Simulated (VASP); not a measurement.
# LiTcO3 (Pm-3m) in VASP: further runs

Runs on LiTcO3. Level: LDA. Tasks: single point.

Everything below comes from runs of VASP 6.6.1. Logs are shortened: lines on timing, memory, paths and dates and some standing lists are left out, and cuts for length are marked.

## Step 1: The cell of the first run

The structure is cubic, space group Pm-3m (No. 221). Conventional cell: a = 3.775 Å, b = 3.775 Å, c = 3.775 Å, α = 90.00°, β = 90.00°, γ = 90.00°. Within 3.5 Å of Li (site symmetry m-3m) lie 12 O at 2.67 Å and 8 Tc at 3.27 Å. Within 2.5 Å of Tc (site symmetry m-3m) lie 6 O at 1.89 Å. O (site symmetry 4/mmm) has 2 Tc at 1.89 Å within 2.5 Å.

## Step 2: Single point, LDA

File INCAR:

```
PREC = Accurate ; ENCUT = 750
EDIFF = 1E-6 ; ISMEAR = -1
SIGMA = 0.1 ; LREAL = False
LASPH = True ; NELM = 120
ALGO = Normal ; ISIF = 2
LWAVE = False ; LCHARG = False
GGA = CA ; NBANDS = 25
GGA_COMPAT = False
```

File KPOINTS:

```
Automatic mesh
0
Gamma
  6 6 6
```

File POSCAR:

```
LiTcO3
1.0
    3.7751789047      0.0000000000      0.0000000000
    0.0000000000      3.7751789047      0.0000000000
    0.0000000000      0.0000000000      3.7751789047
Li Tc O
1 1 3
Direct
    0.0000000000      0.0000000000      0.0000000000
    0.5000000000      0.5000000000      0.5000000000
    0.5000000000      0.5000000000      0.0000000000
    0.5000000000      0.0000000000      0.5000000000
    0.0000000000      0.5000000000      0.5000000000
```

Potentials or basis: VASP PAW LDA potentials, release 64 (Li_sv, Tc_pv, O).

On the command line:

```console
cat potpaw_LDA.64/Li_sv/POTCAR potpaw_LDA.64/Tc_pv/POTCAR potpaw_LDA.64/O/POTCAR > POTCAR
mpirun -np 1 vasp_std > vasp.out
```

OUTCAR:

```text
PREC = Accurate
   ENCUT = 750
   EDIFF = 1E-6
   ISMEAR = -1
   LREAL = False
   LASPH = True
   NELM = 120
   ISIF = 2
   GGA = CA

 ion  position               nearest neighbor table
   1  0.000  0.000  0.000-
   2  0.500  0.500  0.500-   3 1.89   4 1.89   5 1.89   3 1.89   4 1.89   5 1.89
   3  0.500  0.500  0.000-   2 1.89   2 1.89
   4  0.500  0.000  0.500-   2 1.89   2 1.89
   5  0.000  0.500  0.500-   2 1.89   2 1.89

  LATTYP: Found a simple cubic cell.
 ALAT       =     3.7751789047

  Lattice vectors:

 A1 = (   3.7751789047,   0.0000000000,   0.0000000000)
 A2 = (   0.0000000000,   3.7751789047,   0.0000000000)
 A3 = (   0.0000000000,   0.0000000000,   3.7751789047)

Analysis of symmetry for initial positions (statically):
=====================================================================
 Subroutine PRICEL returns:
 Original cell was already a primitive cell.

 Routine SETGRP: Setting up the symmetry group for a
 simple cubic supercell.

 Subroutine GETGRP returns: Found 48 space group operations
 (whereof 48 operations were pure point group operations)
 out of a pool of 48 trial point group operations.

The static configuration has the point symmetry O_h .

Analysis of symmetry for dynamics (positions and initial velocities):
=====================================================================
 Subroutine PRICEL returns:
 Original cell was already a primitive cell.

 Routine SETGRP: Setting up the symmetry group for a
 simple cubic supercell.

 Subroutine GETGRP returns: Found 48 space group operations
 (whereof 48 operations were pure point group operations)
 out of a pool of 48 trial point group operations.

The dynamic configuration has the point symmetry O_h .

 Subroutine INISYM returns: Found 48 space group operations
 (whereof 48 operations are pure point group operations),
 and found     1 'primitive' translations

----------------------------------------------------------------------------------------

                                     Primitive cell

  volume of cell :      53.8038

  direct lattice vectors                    reciprocal lattice vectors
     3.775178905  0.000000000  0.000000000     0.264888109  0.000000000  0.000000000
     0.000000000  3.775178905  0.000000000     0.000000000  0.264888109  0.000000000
     0.000000000  0.000000000  3.775178905     0.000000000  0.000000000  0.264888109

  length of vectors
     3.775178905  3.775178905  3.775178905     0.264888109  0.264888109  0.264888109

  position of ions in fractional coordinates (direct lattice)
     0.000000000  0.000000000  0.000000000
     0.500000000  0.500000000  0.500000000
     0.500000000  0.500000000  0.000000000
     0.500000000  0.000000000  0.500000000
     0.000000000  0.500000000  0.500000000

  ion indices of the primitive-cell ions
   primitive index   ion index
                 1           1
                 2           2
                 3           3
                 4           4
                 5           5

----------------------------------------------------------------------------------------

 KPOINTS: Automatic mesh

Automatic generation of k-mesh.
 Grid dimensions read from file:
 generate k-points for:    6    6    6

 Generating k-lattice:

  Cartesian coordinates                     Fractional coordinates (reciprocal lattice)
     0.044148018  0.000000000  0.000000000     0.166666667  0.000000000  0.000000000
     0.000000000  0.044148018  0.000000000     0.000000000  0.166666667  0.000000000
     0.000000000  0.000000000  0.044148018     0.000000000  0.000000000  0.166666667

  Length of vectors
     0.044148018  0.044148018  0.044148018

  Shift w.r.t. Gamma in fractional coordinates (k-lattice)
     0.000000000  0.000000000  0.000000000

 Subroutine IBZKPT returns following result:
 ===========================================

 Found     20 irreducible k-points:

 Following reciprocal coordinates:
            Coordinates               Weight
  0.000000  0.000000  0.000000      1.000000
  0.166667  0.000000  0.000000      6.000000
  0.333333  0.000000  0.000000      6.000000
  0.500000  0.000000  0.000000      3.000000
  0.166667  0.166667  0.000000     12.000000
  0.333333  0.166667  0.000000     24.000000
[... 12 lines left out ...]
  0.500000  0.500000  0.333333      6.000000
  0.500000  0.500000  0.500000      1.000000
   k-points           NKPTS =     20   k-points in BZ     NKDIM =     20   number of bands    NBANDS=     25
   number of dos      NEDOS =    301   number of ions     NIONS =      5
   total plane-waves  NPLWV =  46656
   dimension x,y,z NGX =    36 NGY =   36 NGZ =   36
   dimension x,y,z NGXF=    72 NGYF=   72 NGZF=   72
   ions per type =               1   1   3
   NGX,Y,Z   is equivalent  to a cutoff of  15.85, 15.85, 15.85 a.u.
   NGXF,Y,Z  is equivalent  to a cutoff of  31.71, 31.71, 31.71 a.u.
 SYSTEM =  unknown system
   PREC   = accura    normal or accurate (medium, high low for compatibility)
   ISTART =      0    job   : 0-new  1-cont  2-samecut
   ICHARG =      2    charge: 1-file 2-atom 10-const
   ISPIN  =      1    spin polarized calculation?
   LNONCOLLINEAR =      F non collinear calculations
   LSORBIT =      F    spin-orbit coupling
   LASPH  =      T    aspherical Exc in radial PAW
   ENCUT  =  750.0 eV  55.12 Ry    7.42 a.u.   8.43  8.43  8.43*2*pi/ulx,y,z
   NELM   =    120;   NELMIN=  2; NELMDL= -5     # of ELM steps
   EDIFF  = 0.1E-05   stopping-criterion for ELM
   LREAL  =      F    real-space projection
   EDIFFG = 0.1E-04   stopping-criterion for IOM
   NSW    =      0    number of steps for IOM
   IBRION =     -1    ionic relax: 0-MD 1-quasi-New 2-CG
   NFREE  =      0    steps in history (QN), initial steepest desc. (CG)
   ISIF   =      2    stress and relaxation
   ISYM   =      2    0-nonsym 1-usesym 2-fastsym
   POTIM  = 0.5000    time-step for ionic-motion
   TEBEG  =    0.0;   TEEND  =   0.0 temperature during run
   PSTRESS=    0.0 pullay stress
   NELECT =      34.0000    total number of electrons
   NUPDOWN=      -1.0000    fix difference up-down
   EMIN   =  10.00;   EMAX   =-10.00  energy-range for DOS
   EFERMI =   0.00;   METHOD = LEGACY
   ISMEAR =    -1;   SIGMA  =   0.10  broadening in eV -4-tet -1-fermi 0-gaus
   EFERMI_NEDOS =   21; number of points for ismear=-14 and -15
   IALGO  =     38    algorithm
   IMIX   =      4    mixing-type and parameters
     AMIX     =   0.40;   BMIX     =  1.00
     AMIX_MAG =   1.60;   BMIX_MAG =  1.00
  volume/ion in A,a.u.               =      10.76        72.62
  Fermi-wavevector in a.u.,A,eV,Ry     =   1.404851  2.654783 26.852544  1.973606
  Thomas-Fermi vector in A             =   2.527371
   LORBIT       =      0    0 simple, 1 ext, 2 COOP (PROOUT), +10 PAW based schemes
   GGA     = CA    functional components
   LHFCALC =     F    Hartree Fock is set to
   AEXX    =    0.0000 exact exchange contribution
   IVDW    =     0    specifies the selected vdW correction
   LEPSILON=     F    determine dielectric tensor
   LRPA    =     F    only Hartree local field effects (RPA)
 non-spin polarized calculation
  energy-cutoff  :      750.00
  volume of cell :       53.80
 maximum number of plane-waves:      2528
 NGX is ok and might be reduce to    36

 number of electron      33.9999991 magnetization

 Free energy of the ion-electron system (eV)
  ---------------------------------------------------
  ext. energy  EPLUGINS =         0.00000000
  ---------------------------------------------------
  free energy    TOTEN  =       -39.23330246 eV

  energy without entropy =      -39.12861402  energy(sigma->0) =      -39.18095824

 E-fermi :   5.8166     XC(G=0): -11.1007

 val. band max:        5.8114670483   @ k =   0.3333   0.3333   0.0000
 cond. band min:       5.8587124239   @ k =   0.3333   0.0000   0.0000
 fundamental gap:      0.0472453756
 Fermi energy:         5.8165816660

 k-point     1 :       0.0000    0.0000    0.0000
  band No.  band energies     occupation
      1     -40.4086      2.00000
      2     -35.4351      2.00000
      3     -35.4351      2.00000
      4     -35.4351      2.00000
      5     -14.3978      2.00000
      6     -13.5254      2.00000
[... 17 lines left out ...]
     24      15.4651      0.00000
     25      15.4711      0.00000

 k-point     2 :       0.1667    0.0000    0.0000
  band No.  band energies     occupation
      1     -40.4085      2.00000
      2     -35.4510      2.00000
      3     -35.4343      2.00000
      4     -35.4343      2.00000
      5     -14.2798      2.00000
      6     -13.5176      2.00000
[... 17 lines left out ...]
     24      15.2395      0.00000
     25      15.2395      0.00000

 k-point     3 :       0.3333    0.0000    0.0000
  band No.  band energies     occupation
      1     -40.4082      2.00000
      2     -35.4827      2.00000
      3     -35.4327      2.00000
      4     -35.4327      2.00000
      5     -14.1243      2.00000
      6     -13.5019      2.00000
[... 17 lines left out ...]
     24      14.8259      0.00000
     25      14.8259      0.00000

 k-point     4 :       0.5000    0.0000    0.0000
  band No.  band energies     occupation
      1     -40.4081      2.00000
      2     -35.4984      2.00000
      3     -35.4319      2.00000
      4     -35.4319      2.00000
      5     -14.0752      2.00000
      6     -13.4940      2.00000
[... 17 lines left out ...]
     24      14.6359      0.00000
     25      14.6359      0.00000

 k-point     5 :       0.1667    0.1667    0.0000
  band No.  band energies     occupation
      1     -40.4084      2.00000
      2     -35.4503      2.00000
      3     -35.4502      2.00000
      4     -35.4335      2.00000
      5     -14.1473      2.00000
      6     -13.4185      2.00000
[... 17 lines left out ...]
     24      14.2794      0.00000
     25      14.9462      0.00000

 k-point     6 :       0.3333    0.1667    0.0000
  band No.  band energies     occupation
      1     -40.4081      2.00000
      2     -35.4819      2.00000
      3     -35.4486      2.00000
      4     -35.4319      2.00000
      5     -13.9809      2.00000
      6     -13.3653      2.00000
[... 17 lines left out ...]
     24      14.1737      0.00000
     25      14.4242      0.00000
[... 281 lines left out ...]
 k-point    17 :       0.3333    0.3333    0.3333
  band No.  band energies     occupation
      1     -40.4074      2.00000
      2     -35.4779      2.00000
      3     -35.4776      2.00000
      4     -35.4776      2.00000
      5     -13.0355      2.00000
      6     -12.7797      2.00000
[... 17 lines left out ...]
     24      13.7591      0.00000
     25      13.7591      0.00000

 k-point    18 :       0.5000    0.3333    0.3333
  band No.  band energies     occupation
      1     -40.4073      2.00000
      2     -35.4934      2.00000
      3     -35.4770      2.00000
      4     -35.4768      2.00000
      5     -12.9376      2.00000
      6     -12.7671      2.00000
[... 17 lines left out ...]
     24      13.2192      0.00000
     25      14.2045      0.00000

 k-point    19 :       0.5000    0.5000    0.3333
  band No.  band energies     occupation
      1     -40.4071      2.00000
      2     -35.4925      2.00000
      3     -35.4925      2.00000
      4     -35.4760      2.00000
      5     -12.8393      2.00000
      6     -12.4856      2.00000
[... 17 lines left out ...]
     24      13.6054      0.00000
     25      14.1326      0.00000

 k-point    20 :       0.5000    0.5000    0.5000
  band No.  band energies     occupation
      1     -40.4070      2.00000
      2     -35.4916      2.00000
      3     -35.4916      2.00000
      4     -35.4916      2.00000
      5     -12.4707      2.00000
      6     -12.4707      2.00000
[... 17 lines left out ...]
     24      14.2074      0.00000
     25      14.2074      0.00000

------------------------ aborting loop because EDIFF is reached ----------------------------------------

  FORCE on cell =-STRESS in cart. coord.  units (eV):
  Direction    XX          YY          ZZ          XY          YZ          ZX
  --------------------------------------------------------------------------------------
  -------------------------------------------------------------------------------------
  Total       -0.6218746     -0.6218746     -0.6218746     -0.0000000      0.0000000      0.0000000
  in kB      -18.5182870    -18.5182870    -18.5182870     -0.0000000      0.0000000      0.0000000
  external PRESSURE =     -18.5182870 kB  Pullay stress =       0.0000000 kB

 VOLUME and BASIS-vectors are now :
 -----------------------------------------------------------------------------
  energy-cutoff  :      750.00
  volume of cell :       53.80
      direct lattice vectors                 reciprocal lattice vectors
     3.775178905  0.000000000  0.000000000     0.264888109  0.000000000  0.000000000
     0.000000000  3.775178905  0.000000000     0.000000000  0.264888109  0.000000000
     0.000000000  0.000000000  3.775178905     0.000000000  0.000000000  0.264888109

 POSITION                                       TOTAL-FORCE (eV/Angst)
 -----------------------------------------------------------------------------------
      0.00000      0.00000      0.00000         0.000000      0.000000      0.000000
      1.88759      1.88759      1.88759         0.000000      0.000000      0.000000
      1.88759      1.88759      0.00000         0.000000      0.000000      0.000000
      1.88759      0.00000      1.88759         0.000000      0.000000      0.000000
      0.00000      1.88759      1.88759         0.000000      0.000000      0.000000
 -----------------------------------------------------------------------------------
    total drift:                                0.000000      0.000000      0.000000

  FREE ENERGIE OF THE ION-ELECTRON SYSTEM (eV)
  ---------------------------------------------------
  free  energy   TOTEN  =       -39.2333024580 eV

  energy  without entropy=      -39.1286140241  energy(sigma->0) =      -39.18095824
```

It took 32 s on 1 thread of Intel Xeon (Emerald Rapids), shared host; peak memory 0.2 GiB.

What came out:

```yaml
Free_energy: -39.2333 eV
Pressure: -1.9 GPa
Band_gap_on_the_k_mesh: zero (bands 17 and 18 overlap by 4.12 eV)
```

Levels at points of the mesh, in eV from the Fermi level:
```csv
k point,band 14,band 15,band 16,band 17,band 18,band 19,band 20,band 21
"(0.00, 0.00, 0.00)",-3.27,-3.27,-3.27,-2.69,-2.69,-2.69,1.28,1.28
"(0.50, 0.00, 0.00)",-3.94,-3.30,-3.30,-2.64,0.68,0.68,1.28,4.54
"(0.50, 0.50, 0.00)",-4.58,-4.44,-2.24,0.69,0.69,1.45,3.06,6.71
"(0.50, 0.50, 0.50)",-2.22,-2.22,-2.22,1.43,1.43,1.43,5.06,7.79
```

## Step 3: Single point, LDA

This run uses another cell than the first one, of 11.22 Å³/atom.

File INCAR:

```
PREC     = Accurate       # precision mode
ENCUT    = 750            # plane-wave cutoff, eV
EDIFF    = 1E-6           # SCF threshold, eV
ISMEAR   = -1             # smearing method
SIGMA    = 0.1            # smearing width, eV
LREAL    = F              # projectors in reciprocal space
LASPH    = T              # aspherical terms in the spheres
NELM     = 120            # most SCF steps
ALGO     = Normal         # electronic algorithm
ISIF     = 2              # what is computed and relaxed
LWAVE    = F              # write WAVECAR
LCHARG   = T              # write CHGCAR
GGA      = CA             # functional
LELF     = T              # ELF
LVHAR    = T            
NBANDS   = 25             # bands
GGA_COMPAT= F
```

File KPOINTS:

```
regular mesh
0
Gamma
  6 6 6
```

POSCAR: that of step 2 with these lines changed.

```diff
@@ -2,5 +2,5 @@
 1.0
-    3.7751789047      0.0000000000      0.0000000000
-    0.0000000000      3.7751789047      0.0000000000
-    0.0000000000      0.0000000000      3.7751789047
+    3.8279854488      0.0000000000      0.0000000000
+    0.0000000000      3.8279854488      0.0000000000
+    0.0000000000      0.0000000000      3.8279854488
 Li Tc O
```

Potentials or basis: VASP PAW LDA potentials, release 64 (Li_sv, Tc_pv, O).

On the command line:

```console
cat potpaw_LDA.64/Li_sv/POTCAR potpaw_LDA.64/Tc_pv/POTCAR potpaw_LDA.64/O/POTCAR > POTCAR
mpirun -np 1 vasp_std > vasp.out
```

Run time: 35 s. Hardware: 1 thread of Intel Xeon 8481C, shared host; peak memory 0.2 GiB.

The run converged. Its results:

| Quantity | Value |
| --- | --- |
| Free energy | -39.1497 eV |
| Pressure | -10.1 GPa |
| Band gap on the k mesh | zero (bands 17 and 18 overlap by 3.89 eV) |

Levels at points of the mesh, in eV from the Fermi level:
```
           k point  band 14  band 15  band 16  band 17  band 18  band 19
(0.00, 0.00, 0.00)    -3.10    -3.10    -3.10    -2.54    -2.54    -2.54
(0.50, 0.00, 0.00)    -3.67    -3.11    -3.11    -2.49     0.63     0.63
(0.50, 0.50, 0.00)    -4.30    -4.30    -2.09     0.65     0.65     1.36
(0.50, 0.50, 0.50)    -2.07    -2.07    -2.07     1.34     1.34     1.34
```

Caveat: the cell stands under tension.

## Step 4: Single point, LDA

This run uses another cell than the first one, of 11.45 Å³/atom.

File INCAR:

```
PREC = Accurate
ENCUT = 750
EDIFF = 1E-6
ISMEAR = -1
SIGMA = 0.1
LREAL = F
LASPH = T
NELM = 120
ALGO = Normal
ISIF = 2
LWAVE = F
LCHARG = F
GGA = CA
NBANDS = 25
GGA_COMPAT = F
```

File KPOINTS:

```
Automatic mesh
0
Gamma
  6 6 6
```

POSCAR: that of step 3 with these lines changed.

```diff
@@ -2,5 +2,5 @@
 1.0
-    3.8279854488      0.0000000000      0.0000000000
-    0.0000000000      3.8279854488      0.0000000000
-    0.0000000000      0.0000000000      3.8279854488
+    3.8538510000      0.0000000000      0.0000000000
+    0.0000000000      3.8538510000      0.0000000000
+    0.0000000000      0.0000000000      3.8538510000
 Li Tc O
```

On the command line:

```console
cat potpaw_LDA.64/Li_sv/POTCAR potpaw_LDA.64/Tc_pv/POTCAR potpaw_LDA.64/O/POTCAR > POTCAR
mpirun -np 1 vasp_std > vasp.out
```

It took 28 s on 1 thread of Intel Xeon 8481C, shared host; peak memory 0.2 GiB.

The run converged. Its results:

| Property | Result |
| --- | --- |
| Free energy | -39.0667 eV |
| Pressure | -13.6 GPa |
| Band gap on the k mesh | zero (bands 17 and 18 overlap by 3.78 eV) |

Levels at points of the mesh, in eV from the Fermi level:
```tsv
k point	band 12	band 13	band 14	band 15	band 16	band 17	band 18	band 19	band 20	band 21
(0.00, 0.00, 0.00)	-3.17	-3.17	-3.01	-3.01	-3.01	-2.47	-2.47	-2.47	0.99	0.99
(0.50, 0.00, 0.00)	-4.80	-4.73	-3.55	-3.02	-3.02	-2.43	0.62	0.62	1.00	4.18
(0.50, 0.50, 0.00)	-5.55	-4.26	-4.16	-4.16	-2.01	0.63	0.63	1.32	2.64	6.68
(0.50, 0.50, 0.50)	-7.47	-7.47	-1.99	-1.99	-1.99	1.30	1.30	1.30	5.19	7.13
```

Caveat: the cell stands under tension.

## Step 5: Summary

| cell | gap on the mesh (eV) | pressure (GPa) |
| --- | --- | --- |
| a = 3.775 Å, 5 atoms | none | -1.9 |
| a = 3.828 Å, 5 atoms | none | -10.1 |
| a = 3.854 Å, 5 atoms | none | -13.6 |

Alike in all rows: task single point; level LDA; potentials or basis VASP PAW LDA potentials, release 64 (Li_sv, Tc_pv, O); no spin polarisation; k mesh 6 × 6 × 6; cutoff (eV) 750; smearing fermi-dirac 0.1 eV.

Caveats: the cell stands under tension (at least some runs).

Total energies depend on the potentials used, so only differences within one code and one set of settings carry meaning.

The gap in the log of VASP goes by the Fermi energy; the results here count the filled bands.